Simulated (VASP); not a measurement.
# TiS2 (P-3m1) in VASP: relaxation of cell and atoms with r2SCAN+D3(BJ)

Aim: the relaxation of cell and atoms of TiS2 with r2SCAN+D3(BJ).

Everything below comes from runs of VASP 6.6.1. Logs are shortened: lines on timing, memory, paths and dates and some standing lists are left out, and cuts for length are marked.

## (1) The cell of the first run

It takes space group P-3m1 (No. 164, trigonal). The conventional cell has a = 3.412 Å, b = 3.412 Å, c = 5.695 Å, α = 90.00°, β = 90.00°, γ = 120.00°. Within 3.2 Å of Ti (site symmetry -3m) lie 6 S at 2.43 Å. S (site symmetry 3m) has 3 Ti at 2.43 Å within 3.2 Å.

## (2) Relaxation of cell and atoms, r2SCAN+D3(BJ)

File POSCAR:

```
TiS2
1.0
    3.4120000000      0.0000000000      0.0000000000
   -1.7060000000      2.9548786777      0.0000000000
    0.0000000000      0.0000000000      5.6950000000
Ti S
1 2
Direct
    0.0000000000      0.0000000000      0.0000000000
    0.3333333333      0.6666666667      0.2500000000
    0.6666666667      0.3333333333      0.7500000000
```

File INCAR.step1:

```
PREC = Accurate ; ENCUT = 550
ISMEAR = 0 ; SIGMA = 0.01
LREAL = False ; LASPH = True
NELM = 120 ; GGA = PE
ALGO = Normal ; EDIFF = 1E-5
LWAVE = True ; LCHARG = False
GGA_COMPAT = False ; IBRION = 2
ISIF = 3 ; EDIFFG = -0.005
NELMIN = 4 ; NSW = 100
```

File INCAR.step2:

```
PREC = Accurate ; ENCUT = 550
EDIFF = 1E-7 ; ISMEAR = 0
SIGMA = 0.01 ; LREAL = False
LASPH = True ; NELM = 120
ALGO = Normal ; ISIF = 3
LWAVE = False ; LCHARG = False
METAGGA = R2SCAN ; LMIXTAU = True
IVDW = 12 ; VDW_S6 = 1.0
VDW_S8 = 0.78981345 ; VDW_A1 = 0.49484001
VDW_A2 = 5.73083694 ; IBRION = 2
NSW = 100 ; EDIFFG = -0.005
ISTART = 1 ; GGA_COMPAT = False
NELMIN = 4
```

File KPOINTS:

```
Automatic mesh
0
Gamma
  12 12 6
```

Potentials or basis: VASP PAW PBE potentials, release 64 (Ti_sv, S).

The run is started by

```sh
cat potpaw_PBE.64/Ti_sv/POTCAR potpaw_PBE.64/S/POTCAR > POTCAR
cp INCAR.step1 INCAR
mpirun -np 1 vasp_std > vasp.out
cp INCAR.step2 INCAR
mpirun -np 1 vasp_std > vasp.out
```

OUTCAR:

```text
PREC = Accurate
   ENCUT = 550
   EDIFF = 1E-7
   ISMEAR = 0
   LREAL = False
   LASPH = True
   NELM = 120
   ISIF = 3
   METAGGA = R2SCAN
   IVDW = 12
   IBRION = 2
   NSW = 100
   EDIFFG = -0.005
   ISTART = 1
   NELMIN = 4
 IVDW          = 12

 ion  position               nearest neighbor table
   1  0.000  0.000  0.000-   2 2.43   3 2.43   2 2.43   3 2.43   3 2.43   2 2.43
   2  0.333  0.667  0.250-   1 2.43   1 2.43   1 2.43
   3  0.667  0.333  0.750-   1 2.43   1 2.43   1 2.43

  LATTYP: Found a hexagonal cell.
 ALAT       =     3.4120000000
 C/A-ratio  =     1.6691090270

  Lattice vectors:

 A1 = (   3.4120000000,   0.0000000000,   0.0000000000)
 A2 = (  -1.7060000000,   2.9548786777,   0.0000000000)
 A3 = (   0.0000000000,   0.0000000000,   5.6950000000)

Analysis of symmetry for initial positions (statically):
=====================================================================
 Subroutine PRICEL returns:
 Original cell was already a primitive cell.

 Routine SETGRP: Setting up the symmetry group for a
 hexagonal supercell.

 Subroutine GETGRP returns: Found 12 space group operations
 (whereof 12 operations were pure point group operations)
 out of a pool of 24 trial point group operations.

The static configuration has the point symmetry D_3d.

Analysis of symmetry for dynamics (positions and initial velocities):
=====================================================================
 Subroutine PRICEL returns:
 Original cell was already a primitive cell.

 Routine SETGRP: Setting up the symmetry group for a
 hexagonal supercell.

 Subroutine GETGRP returns: Found 12 space group operations
 (whereof 12 operations were pure point group operations)
 out of a pool of 24 trial point group operations.

The dynamic configuration has the point symmetry D_3d.

 Subroutine INISYM returns: Found 12 space group operations
 (whereof 12 operations are pure point group operations),
 and found     1 'primitive' translations

----------------------------------------------------------------------------------------

                                     Primitive cell

  volume of cell :      57.4173

  direct lattice vectors                    reciprocal lattice vectors
     3.412000000  0.000000000  0.000000000     0.293083236  0.169211685  0.000000000
    -1.706000000  2.954878678  0.000000000     0.000000000  0.338423370  0.000000000
     0.000000000  0.000000000  5.695000000     0.000000000  0.000000000  0.175592625

  length of vectors
     3.412000000  3.412000000  5.695000000     0.338423370  0.338423370  0.175592625

  position of ions in fractional coordinates (direct lattice)
     0.000000000  0.000000000  0.000000000
     0.333333333  0.666666667  0.250000000
     0.666666667  0.333333333  0.750000000

  ion indices of the primitive-cell ions
   primitive index   ion index
                 1           1
                 2           2
                 3           3

----------------------------------------------------------------------------------------

 KPOINTS: Automatic mesh

Automatic generation of k-mesh.
 Grid dimensions read from file:
 generate k-points for:   12   12    6

 Generating k-lattice:

  Cartesian coordinates                     Fractional coordinates (reciprocal lattice)
     0.024423603  0.014100974  0.000000000     0.083333333  0.000000000  0.000000000
     0.000000000  0.028201947  0.000000000     0.000000000  0.083333333  0.000000000
     0.000000000  0.000000000  0.029265438     0.000000000  0.000000000  0.166666667

  Length of vectors
     0.028201947  0.028201947  0.029265438

  Shift w.r.t. Gamma in fractional coordinates (k-lattice)
     0.000000000  0.000000000  0.000000000

 Subroutine IBZKPT returns following result:
 ===========================================

 Found    100 irreducible k-points:

 Following reciprocal coordinates:
            Coordinates               Weight
  0.000000  0.000000  0.000000      1.000000
  0.083333 -0.000000  0.000000      6.000000
  0.166667 -0.000000  0.000000      6.000000
  0.250000  0.000000  0.000000      6.000000
  0.333333 -0.000000  0.000000      6.000000
  0.416667  0.000000  0.000000      6.000000
[... 16 lines left out ...]
  0.166667 -0.000000  0.166667      6.000000
  0.000000  0.166667  0.166667      6.000000
 [... further k-points ...]
   k-points           NKPTS =    100   k-points in BZ     NKDIM =    100   number of bands    NBANDS=     16
   number of dos      NEDOS =    301   number of ions     NIONS =      3
   total plane-waves  NPLWV =  37632
   dimension x,y,z NGX =    28 NGY =   28 NGZ =   48
   dimension x,y,z NGXF=    56 NGYF=   56 NGZF=   96
   ions per type =               1   2
   NGX,Y,Z   is equivalent  to a cutoff of  13.64, 13.64, 14.01 a.u.
   NGXF,Y,Z  is equivalent  to a cutoff of  27.29, 27.29, 28.02 a.u.
 SYSTEM =  unknown system
   PREC   = accura    normal or accurate (medium, high low for compatibility)
   ISTART =      1    job   : 0-new  1-cont  2-samecut
   ICHARG =      0    charge: 1-file 2-atom 10-const
   ISPIN  =      1    spin polarized calculation?
   LNONCOLLINEAR =      F non collinear calculations
   LSORBIT =      F    spin-orbit coupling
   LASPH  =      T    aspherical Exc in radial PAW
   ENCUT  =  550.0 eV  40.42 Ry    6.36 a.u.   6.52  6.52 10.89*2*pi/ulx,y,z
   NELM   =    120;   NELMIN=  4; NELMDL=  0     # of ELM steps
   EDIFF  = 0.1E-06   stopping-criterion for ELM
   LREAL  =      F    real-space projection
   EDIFFG = -.5E-02   stopping-criterion for IOM
   NSW    =    100    number of steps for IOM
   IBRION =      2    ionic relax: 0-MD 1-quasi-New 2-CG
   NFREE  =      1    steps in history (QN), initial steepest desc. (CG)
   ISIF   =      3    stress and relaxation
   ISYM   =      2    0-nonsym 1-usesym 2-fastsym
   POTIM  = 0.5000    time-step for ionic-motion
   TEBEG  =    0.0;   TEEND  =   0.0 temperature during run
   PSTRESS=    0.0 pullay stress
   NELECT =      24.0000    total number of electrons
   NUPDOWN=      -1.0000    fix difference up-down
   EMIN   =  10.00;   EMAX   =-10.00  energy-range for DOS
   EFERMI =   0.00;   METHOD = LEGACY
   ISMEAR =     0;   SIGMA  =   0.01  broadening in eV -4-tet -1-fermi 0-gaus
   EFERMI_NEDOS =   21; number of points for ismear=-14 and -15
   IALGO  =     38    algorithm
   IMIX   =      4    mixing-type and parameters
     AMIX     =   0.40;   BMIX     =  1.00
     AMIX_MAG =   1.60;   BMIX_MAG =  1.00
  volume/ion in A,a.u.               =      19.14       129.16
  Fermi-wavevector in a.u.,A,eV,Ry     =   1.224046  2.313112 20.385458  1.498289
  Thomas-Fermi vector in A             =   2.359135
   LORBIT       =      0    0 simple, 1 ext, 2 COOP (PROOUT), +10 PAW based schemes
   METAGGA = R2SCAN    functional components
   LHFCALC =     F    Hartree Fock is set to
   AEXX    =    0.0000 exact exchange contribution
   IVDW    =    12    specifies the selected vdW correction
   LEPSILON=     F    determine dielectric tensor
   LRPA    =     F    only Hartree local field effects (RPA)
 conjugate gradient relaxation of ions
 non-spin polarized calculation
 Gauss-broadening in eV      SIGMA  =   0.01
  energy-cutoff  :      550.00
  volume of cell :       57.42
 maximum number of plane-waves:      1714
 NGX is ok and might be reduce to    28

--------------------------------------- Ionic step        1  -------------------------------------------

 number of electron      23.9999999 magnetization

 Free energy of the ion-electron system (eV)
  ---------------------------------------------------
  ext. energy  EPLUGINS =         0.00000000
  ---------------------------------------------------
  free energy    TOTEN  =       -33.46876753 eV

  energy without entropy =      -33.46876753  energy(sigma->0) =      -33.46876753

------------------------ aborting loop because EDIFF is reached ----------------------------------------

 Edisp (eV)   -0.54426

 E8    (eV) :    -0.1699

  FORCE on cell =-STRESS in cart. coord.  units (eV):
  Direction    XX          YY          ZZ          XY          YZ          ZX
  --------------------------------------------------------------------------------------
  -------------------------------------------------------------------------------------
  Total      -0.50161    -0.50161    -0.74857     0.00000    -0.00000     0.00000
  in kB     -13.99705   -13.99705   -20.88831     0.00000    -0.00000     0.00000
  external pressure =      -16.29 kB  Pullay stress =        0.00 kB
[... 309 lines left out ...]
  energy  without entropy=      -34.0198868518  energy(sigma->0) =      -34.01988685

--------------------------------------- Ionic step        9  -------------------------------------------

 number of electron      24.0000000 magnetization

 Free energy of the ion-electron system (eV)
  ---------------------------------------------------
  ext. energy  EPLUGINS =         0.00000000
  ---------------------------------------------------
  free energy    TOTEN  =       -33.47391718 eV

  energy without entropy =      -33.47391718  energy(sigma->0) =      -33.47391718

 E-fermi :   5.3977     XC(G=0): -10.6542

 val. band max:        5.3324757452   @ k =   0.0000   0.0000   0.0000
 cond. band min:       5.4782103372   @ k =   0.5000   0.0000   0.5000
 fundamental gap:      0.1457345920
 Fermi energy:         5.3976568466

 k-point     1 :       0.0000    0.0000    0.0000
  band No.  band energies     occupation
      1     -54.7389      2.00000
      2     -29.9201      2.00000
      3     -29.8718      2.00000
      4     -29.8718      2.00000
      5      -9.1084      2.00000
      6      -7.3411      2.00000
[... 8 lines left out ...]
     15       6.5061      0.00000
     16       9.0289      0.00000
[... 420 lines left out ...]
  band No.  band energies     occupation
      1     -54.7358      2.00000
      2     -29.9133      2.00000
      3     -29.9060      2.00000
      4     -29.8796      2.00000
      5      -8.7181      2.00000
      6      -7.3775      2.00000
[... 8 lines left out ...]
     15       7.1711      0.00000
     16       8.6298      0.00000

 [... further k-points ...]

------------------------ aborting loop because EDIFF is reached ----------------------------------------

 Edisp (eV)   -0.54600

 E8    (eV) :    -0.1704

  FORCE on cell =-STRESS in cart. coord.  units (eV):
  Direction    XX          YY          ZZ          XY          YZ          ZX
  --------------------------------------------------------------------------------------
  -------------------------------------------------------------------------------------
  Total       0.00223     0.00223     0.00410     0.00000     0.00000     0.00000
  in kB       0.06231     0.06231     0.11494     0.00000     0.00000     0.00000
  external pressure =        0.08 kB  Pullay stress =        0.00 kB
[... 18 lines left out ...]
  FREE ENERGIE OF THE ION-ELECTRON SYSTEM (eV)
  ---------------------------------------------------
  free  energy   TOTEN  =       -34.0199160248 eV

  energy  without entropy=      -34.0199160248  energy(sigma->0) =      -34.01991602

 reached required accuracy - stopping structural energy minimisation
```

Wall time 1.5 h (1 thread of Oxide Virtual Turin-like, shared host); peak memory 0.26 GiB.

Results:

```
Free energy                           : -34.0199 eV
Relaxed volume                        : 19.07 Å³/atom
Relaxed cell                          : a = 3.405 Å, b = 3.405 Å, c = 5.697 Å, α = 90.00°, β = 90.00°, γ = 120.00°
Space group after relaxing (to 0.1 Å) : P-3m1 (No. 164)
Energy gained by relaxing             : 2.3 meV/atom
Ionic steps                           : 9
Pressure after relaxing               : 0.0 GPa
Band gap on the k mesh                : 0.15 eV (least direct gap 0.64 eV)
Dispersion energy per atom            : -0.182 eV
```

Step by step:
```tsv
step	energy change (eV)	largest force (eV/Å)	pressure (GPa)	volume (Å³)
1	0.0000	0.3019	-1.63	57.42
2	0.0021	0.2568	2.38	55.81
3	-0.0061	0.0492	0.17	56.67
4	-0.0064	0.0320	0.09	56.78
5	-0.0065	0.0129	0.01	56.92
6	-0.0065	0.0151	0.02	56.90
7	-0.0067	0.0122	0.02	56.96
8	-0.0069	0.0036	0.01	57.13
9	-0.0069	0.0005	0.01	57.21
```

Final structure:
```
CELL_PARAMETERS angstrom
3.40533 0.00000 0.00000
-1.70267 2.94910 0.00000
0.00000 0.00000 5.69692
ATOMIC_POSITIONS crystal
Ti 0.00000 0.00000 0.00000
S 0.33333 0.66667 0.24654
S 0.66667 0.33333 0.75347
```

Caveat: the PAW data sets were made with another functional, which shifts forces and pressure a little. A k mesh can miss the band edges.
